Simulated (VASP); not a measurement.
# Ga2GeSe3 (P6/mmm) in VASP: single point with PBE

Aim: the single point of Ga2GeSe3 with PBE.

Everything below comes from runs of VASP 6.6.1. Logs are shortened: lines on timing, memory, paths and dates and some standing lists are left out, and cuts for length are marked.

**1. The cell of the first run**

The structure is hexagonal, space group P6/mmm (No. 191). Conventional cell: a = 5.307 Å, b = 5.307 Å, c = 5.958 Å, α = 90.00°, β = 90.00°, γ = 120.00°. Ga (site symmetry -6m2) has 3 Ga at 3.06 Å and 3 Ge at 3.06 Å and 6 Se at 3.35 Å within 4.0 Å. Within 4.0 Å of Ge (site symmetry 6/mmm) lie 6 Ga at 3.06 Å and 12 Se at 3.99 Å. Within 3.5 Å of Se (site symmetry mmm) lie 4 Se at 2.65 Å and 4 Ga at 3.35 Å.

**2. Single point, PBE**

POSCAR reads:

```
Ga2GeSe3
1.0
    5.3067852409      0.0000000000      0.0000000000
   -2.6533926204      4.5958108310      0.0000000000
    0.0000000000      0.0000000000      5.9583386091
Ga Ge Se
2 1 3
Direct
    0.6666666667      0.3333333333      0.0000000000
    0.3333333333      0.6666666667      0.0000000000
    0.0000000000      0.0000000000      0.0000000000
    0.5000000000      0.5000000000      0.5000000000
    0.5000000000      0.0000000000      0.5000000000
    0.0000000000      0.5000000000      0.5000000000
```

INCAR.step1 reads:

```
ALGO = Normal
EDIFF = 1E-7
ENCUT = 520
GGA = PE
ISIF = 2
ISMEAR = 0
LASPH = T
LCHARG = T
LREAL = F
LWAVE = F
NBANDS = 38
NELM = 60
PREC = Accurate
SIGMA = 0.1
```

KPOINTS.step1 reads:

```
k-points
0
Gamma
  6 6 8
```

INCAR.step2 reads:

```
ALGO = Normal
EDIFF = 1E-7
ENCUT = 520
GGA = PE
ICHARG = 11
ISIF = 2
ISMEAR = -5
LASPH = T
LCHARG = F
LORBIT = 11
LREAL = F
LWAVE = F
NBANDS = 38
NEDOS = 2001
NELM = 60
PREC = Accurate
SIGMA = 0.1
```

KPOINTS.step2 reads:

```
k-points
0
Gamma
  9 9 12
```

Potentials or basis: VASP PAW PBE potentials, release 64 (Ga_d, Ge_d, Se).

The run is started by

```console
cat potpaw_PBE.64/Ga_d/POTCAR potpaw_PBE.64/Ge_d/POTCAR potpaw_PBE.64/Se/POTCAR > POTCAR
cp INCAR.step1 INCAR
cp KPOINTS.step1 KPOINTS
mpirun -np 1 vasp_std > vasp.out
cp INCAR.step2 INCAR
cp KPOINTS.step2 KPOINTS
mpirun -np 1 vasp_std > vasp.out
```

OUTCAR:

```text
EDIFF = 1E-7
   ENCUT = 520
   GGA = PE
   ICHARG = 11
   ISIF = 2
   ISMEAR = -5
   LASPH = T
   LORBIT = 11
   LREAL = F
   NELM = 60
   PREC = Accurate

 ion  position               nearest neighbor table
   1  0.667  0.333  0.000-
   2  0.333  0.667  0.000-
   3  0.000  0.000  0.000-
   4  0.500  0.500  0.500-   5 2.65   5 2.65   6 2.65   6 2.65
   5  0.500  0.000  0.500-   4 2.65   4 2.65   6 2.65   6 2.65
   6  0.000  0.500  0.500-   5 2.65   5 2.65   4 2.65   4 2.65

  LATTYP: Found a hexagonal cell.
 ALAT       =     5.3067852409
 C/A-ratio  =     1.1227774139

  Lattice vectors:

 A1 = (   5.3067852409,   0.0000000000,   0.0000000000)
 A2 = (  -2.6533926204,   4.5958108310,   0.0000000000)
 A3 = (   0.0000000000,   0.0000000000,   5.9583386091)

Analysis of symmetry for initial positions (statically):
=====================================================================
 Subroutine PRICEL returns:
 Original cell was already a primitive cell.

 Routine SETGRP: Setting up the symmetry group for a
 hexagonal supercell.

 Subroutine GETGRP returns: Found 24 space group operations
 (whereof 24 operations were pure point group operations)
 out of a pool of 24 trial point group operations.

The static configuration has the point symmetry D_6h.

Analysis of symmetry for dynamics (positions and initial velocities):
=====================================================================
 Subroutine PRICEL returns:
 Original cell was already a primitive cell.

 Routine SETGRP: Setting up the symmetry group for a
 hexagonal supercell.

 Subroutine GETGRP returns: Found 24 space group operations
 (whereof 24 operations were pure point group operations)
 out of a pool of 24 trial point group operations.

The dynamic configuration has the point symmetry D_6h.

 Subroutine INISYM returns: Found 24 space group operations
 (whereof 24 operations are pure point group operations),
 and found     1 'primitive' translations

----------------------------------------------------------------------------------------

                                     Primitive cell

  volume of cell :     145.3178

  direct lattice vectors                    reciprocal lattice vectors
     5.306785241  0.000000000  0.000000000     0.188438001  0.108794730  0.000000000
    -2.653392620  4.595810831  0.000000000     0.000000000  0.217589461  0.000000000
     0.000000000  0.000000000  5.958338609     0.000000000  0.000000000  0.167832019

  length of vectors
     5.306785241  5.306785241  5.958338609     0.217589461  0.217589461  0.167832019

  position of ions in fractional coordinates (direct lattice)
     0.666666667  0.333333333  0.000000000
     0.333333333  0.666666667  0.000000000
     0.000000000  0.000000000  0.000000000
     0.500000000  0.500000000  0.500000000
     0.500000000  0.000000000  0.500000000
     1.000000000  0.500000000  0.500000000

  ion indices of the primitive-cell ions
   primitive index   ion index
                 1           1
                 2           2
                 3           3
                 4           4
                 5           5
                 6           6

----------------------------------------------------------------------------------------

 KPOINTS: k-points

Automatic generation of k-mesh.
 Grid dimensions read from file:
 generate k-points for:    9    9   12

 Generating k-lattice:

  Cartesian coordinates                     Fractional coordinates (reciprocal lattice)
     0.020937556  0.012088303  0.000000000     0.111111111 -0.000000000  0.000000000
     0.000000000  0.024176607  0.000000000     0.000000000  0.111111111  0.000000000
     0.000000000  0.000000000  0.013986002     0.000000000  0.000000000  0.083333333

  Length of vectors
     0.024176607  0.024176607  0.013986002

  Shift w.r.t. Gamma in fractional coordinates (k-lattice)
     0.000000000  0.000000000  0.000000000

 TETIRR: Found    984 inequivalent tetrahedra from     5832

 Subroutine IBZKPT returns following result:
 ===========================================

 Found     84 irreducible k-points:

 Following reciprocal coordinates:
            Coordinates               Weight
  0.000000  0.000000  0.000000      1.000000
  0.111111  0.000000  0.000000      6.000000
  0.222222  0.000000  0.000000      6.000000
  0.333333  0.000000  0.000000      6.000000
  0.444444  0.000000  0.000000      6.000000
  0.111111  0.111111  0.000000      6.000000
[... 16 lines left out ...]
  0.333333  0.222222  0.083333     24.000000
  0.333333  0.333333  0.083333      4.000000
 [... further k-points ...]
   k-points           NKPTS =     84   k-points in BZ     NKDIM =     84   number of bands    NBANDS=     38
   number of dos      NEDOS =   2001   number of ions     NIONS =      6
   total plane-waves  NPLWV =  76800
   dimension x,y,z NGX =    40 NGY =   40 NGZ =   48
   dimension x,y,z NGXF=    80 NGYF=   80 NGZF=   96
   ions per type =               2   1   3
   NGX,Y,Z   is equivalent  to a cutoff of  12.53, 12.53, 13.39 a.u.
   NGXF,Y,Z  is equivalent  to a cutoff of  25.06, 25.06, 26.79 a.u.
 SYSTEM =  unknown system
   PREC   = accura    normal or accurate (medium, high low for compatibility)
   ISTART =      0    job   : 0-new  1-cont  2-samecut
   ICHARG =     11    charge: 1-file 2-atom 10-const
   ISPIN  =      1    spin polarized calculation?
   LNONCOLLINEAR =      F non collinear calculations
   LSORBIT =      F    spin-orbit coupling
   LASPH  =      T    aspherical Exc in radial PAW
   ENCUT  =  520.0 eV  38.22 Ry    6.18 a.u.   9.87  9.87 11.08*2*pi/ulx,y,z
   NELM   =     60;   NELMIN=  2; NELMDL=  0     # of ELM steps
   EDIFF  = 0.1E-06   stopping-criterion for ELM
   LREAL  =      F    real-space projection
   EDIFFG = 0.1E-05   stopping-criterion for IOM
   NSW    =      0    number of steps for IOM
   IBRION =     -1    ionic relax: 0-MD 1-quasi-New 2-CG
   NFREE  =      0    steps in history (QN), initial steepest desc. (CG)
   ISIF   =      2    stress and relaxation
   ISYM   =      2    0-nonsym 1-usesym 2-fastsym
   POTIM  = 0.5000    time-step for ionic-motion
   TEBEG  =    0.0;   TEEND  =   0.0 temperature during run
   PSTRESS=    0.0 pullay stress
   NELECT =      58.0000    total number of electrons
   NUPDOWN=      -1.0000    fix difference up-down
   EMIN   =  10.00;   EMAX   =-10.00  energy-range for DOS
   EFERMI =   0.00;   METHOD = LEGACY
   ISMEAR =    -5;   SIGMA  =   0.10  broadening in eV -4-tet -1-fermi 0-gaus
   EFERMI_NEDOS =   21; number of points for ismear=-14 and -15
   IALGO  =     38    algorithm
   IMIX   =      4    mixing-type and parameters
     AMIX     =   0.40;   BMIX     =  1.00
     AMIX_MAG =   1.60;   BMIX_MAG =  1.00
  volume/ion in A,a.u.               =      24.22       163.44
  Fermi-wavevector in a.u.,A,eV,Ry     =   1.205345  2.277771 19.767300  1.452856
  Thomas-Fermi vector in A             =   2.341044
   LORBIT       =     11    0 simple, 1 ext, 2 COOP (PROOUT), +10 PAW based schemes
   GGA     = PE    functional components
   LHFCALC =     F    Hartree Fock is set to
   AEXX    =    0.0000 exact exchange contribution
   IVDW    =     0    specifies the selected vdW correction
   LEPSILON=     F    determine dielectric tensor
   LRPA    =     F    only Hartree local field effects (RPA)
 non-spin polarized calculation
 Fermi weights with tetrahedron method with Bloechl corrections
  energy-cutoff  :      520.00
  volume of cell :      145.32
 maximum number of plane-waves:      3931
 NGX is ok and might be reduce to    40

 number of electron      58.0000014 magnetization

 Free energy of the ion-electron system (eV)
  ---------------------------------------------------
  ext. energy  EPLUGINS =         0.00000000
  ---------------------------------------------------
  free energy    TOTEN  =       -19.11423994 eV

  energy without entropy =      -19.11423994  energy(sigma->0) =      -19.11423994

 E-fermi :   3.8752     XC(G=0):  -9.6542

 val. band max:        4.0762662721   @ k =   0.3333   0.3333   0.3333
 cond. band min:       3.8391033470   @ k =   0.2222   0.2222   0.0833
 fundamental gap:     -0.2371629250
 Fermi energy:         3.8752042481

 k-point     1 :       0.0000    0.0000    0.0000
  band No.  band energies     occupation
      1     -20.9065      2.00000
      2     -20.8627      2.00000
      3     -20.8627      2.00000
      4     -20.7416      2.00000
      5     -20.7416      2.00000
      6     -12.0175      2.00000
[... 30 lines left out ...]
     37       8.1262      0.00000
     38       8.6148      0.00000

 k-point     2 :       0.1111    0.0000    0.0000
  band No.  band energies     occupation
      1     -20.9065      2.00000
      2     -20.8627      2.00000
      3     -20.8627      2.00000
      4     -20.7416      2.00000
      5     -20.7416      2.00000
      6     -11.9534      2.00000
[... 30 lines left out ...]
     37       7.9812      0.00000
     38       8.4023      0.00000

 k-point     3 :       0.2222    0.0000    0.0000
  band No.  band energies     occupation
      1     -20.9064      2.00000
      2     -20.8627      2.00000
      3     -20.8627      2.00000
      4     -20.7417      2.00000
      5     -20.7415      2.00000
      6     -11.7662      2.00000
[... 30 lines left out ...]
     37       8.2687      0.00000
[... 781 lines left out ...]
 k-point    23 :       0.3333    0.2222    0.0833
  band No.  band energies     occupation
      1     -20.9063      2.00000
      2     -20.8627      2.00000
      3     -20.8627      2.00000
      4     -20.7417      2.00000
      5     -20.7415      2.00000
      6     -10.9945      2.00000
[... 30 lines left out ...]
     37       9.4743      0.00000
     38      10.1389      0.00000

 k-point    24 :       0.3333    0.3333    0.0833
  band No.  band energies     occupation
      1     -20.9063      2.00000
      2     -20.8627      2.00000
      3     -20.8627      2.00000
      4     -20.7416      2.00000
      5     -20.7416      2.00000
      6     -10.7799      2.00000
[... 30 lines left out ...]
     37      10.2964      0.00000
     38      10.2966      0.00000

 [... further k-points ...]
[... 5 lines left out ...]
  --------------------------------------------------------------------------------------
  -------------------------------------------------------------------------------------
  Total       -1.1361730     -1.1361730     -3.2726250     -0.0000000      0.0000000      0.0000000
  in kB      -12.5266870    -12.5266870    -36.0817825     -0.0000000      0.0000000      0.0000000
  external PRESSURE =     -20.3783855 kB  Pullay stress =       0.0000000 kB

 VOLUME and BASIS-vectors are now :
 -----------------------------------------------------------------------------
  energy-cutoff  :      520.00
  volume of cell :      145.32
      direct lattice vectors                 reciprocal lattice vectors
     5.306785241  0.000000000  0.000000000     0.188438001  0.108794730  0.000000000
    -2.653392620  4.595810831  0.000000000     0.000000000  0.217589461  0.000000000
     0.000000000  0.000000000  5.958338609     0.000000000  0.000000000  0.167832019

 POSITION                                       TOTAL-FORCE (eV/Angst)
 -----------------------------------------------------------------------------------
      2.65339      1.53194      0.00000        -0.000000     -0.000000      0.000000
     -0.00000      3.06387      0.00000         0.000000     -0.000000      0.000000
      0.00000      0.00000      0.00000         0.000000      0.000000      0.000000
      1.32670      2.29791      2.97917         0.000000      0.000000      0.000000
      2.65339      0.00000      2.97917        -0.000000      0.000000      0.000000
     -1.32670      2.29791      2.97917         0.000000      0.000000      0.000000
 -----------------------------------------------------------------------------------
    total drift:                                0.000000     -0.000000     -0.000000

  FREE ENERGIE OF THE ION-ELECTRON SYSTEM (eV)
  ---------------------------------------------------
  free  energy   TOTEN  =       -19.1142399405 eV

  energy  without entropy=      -19.1142399405  energy(sigma->0) =      -19.11423994

 total charge

# of ion       s       p       d       tot
------------------------------------------
    1        1.105   0.344   9.944  11.393
    2        1.105   0.344   9.944  11.393
    3        1.285   0.737   9.975  11.997
    4        1.530   2.173   0.059   3.762
    5        1.530   2.173   0.059   3.762
    6        1.530   2.173   0.059   3.762
--------------------------------------------------
tot          8.085   7.943  30.041  46.069
```

Wall time 5.6 min (1 thread of Intel Xeon Platinum 8124M at 3.00GHz (Skylake/Cascade Lake), shared host); peak memory 0.55 GiB.

What came out:

```
Valence electrons inside the program's atomic spheres : Ga 11.39; Ge 12.00; Se 3.76
```

Levels at points of the mesh, in eV from the Fermi level:
```
           k point  band 26  band 27  band 28  band 29  band 30  band 31  band 32  band 33
(0.00, 0.00, 0.00)    -1.04    -1.04    -0.57    -0.57     0.22     0.22     1.08     2.21
(0.00, 0.00, 0.50)    -1.92    -1.92    -0.96    -0.93    -0.93     1.88     1.88     2.02
```
